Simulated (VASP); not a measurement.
Here is a VASP 6.6.1 calculation.

The input INCAR:

```
ALGO     = Normal         # electronic algorithm
EDIFF    = 1E-6           # SCF threshold, eV
ENCUT    = 520            # plane-wave cutoff, eV
GGA      = PE             # functional
ISIF     = 2              # what is computed and relaxed
ISMEAR   = 0              # smearing method
LASPH    = True           # aspherical terms in the spheres
LCHARG   = True           # write CHGCAR
LELF     = True           # ELF
LREAL    = False          # projectors in reciprocal space
LVHAR    = True         
LWAVE    = False          # write WAVECAR
NBANDS   = 72             # bands
NELM     = 60             # most SCF steps
PREC     = Accurate       # precision mode
SIGMA    = 0.1            # smearing width, eV
```

The input KPOINTS:

```
k-points
0
Gamma
  6 6 6
```

POSCAR

```
TiGe6Mo2
1.0
   -1.6730878000      4.1975866000      5.0198415000
    1.6730878000     -4.1975866000      5.0198415000
    1.6730878000      4.1975866000     -5.0198415000
Ti Ge Mo
1 6 2
Direct
    0.0000000000      0.0000000000      0.0000000000
    0.6617770000      0.0000000000      0.6617770000
    0.9916960000      0.3302330000      0.6614630000
    0.3312300000      0.6697670000      0.6614630000
    0.3382230000      0.0000000000      0.3382230000
    0.6687700000      0.3302330000      0.3385370000
    0.0083040000      0.6697670000      0.3385370000
    0.3333690000      0.3333690000      0.0000000000
    0.6666310000      0.6666310000      0.0000000000
```

Potentials or basis: VASP PAW PBE potentials, release 64 (Ti_sv, Ge_d, Mo_sv).

The run is started by

```sh
$ cat potpaw_PBE.64/Ti_sv/POTCAR potpaw_PBE.64/Ge_d/POTCAR potpaw_PBE.64/Mo_sv/POTCAR > POTCAR
$ mpirun -np 1 vasp_std > vasp.out
```

Predict the band gap on the k mesh.

zero (bands 62 and 63 overlap by 1.50 eV).

Estimate the pressure.

0.2 GPa.

Estimate the largest force.

0.030 eV/Å.

Stress tensor (GPa, compression positive):
```
 0.57  0.00  0.00
 0.00  0.31  0.00
 0.00  0.00 -0.13
```

Time and hardware: the PBE single point behind this (9 atoms in its input) took 13 min on one MPI rank of Intel Xeon 6975P-C (Granite Rapids). The host was shared with other jobs, which can slow a run.
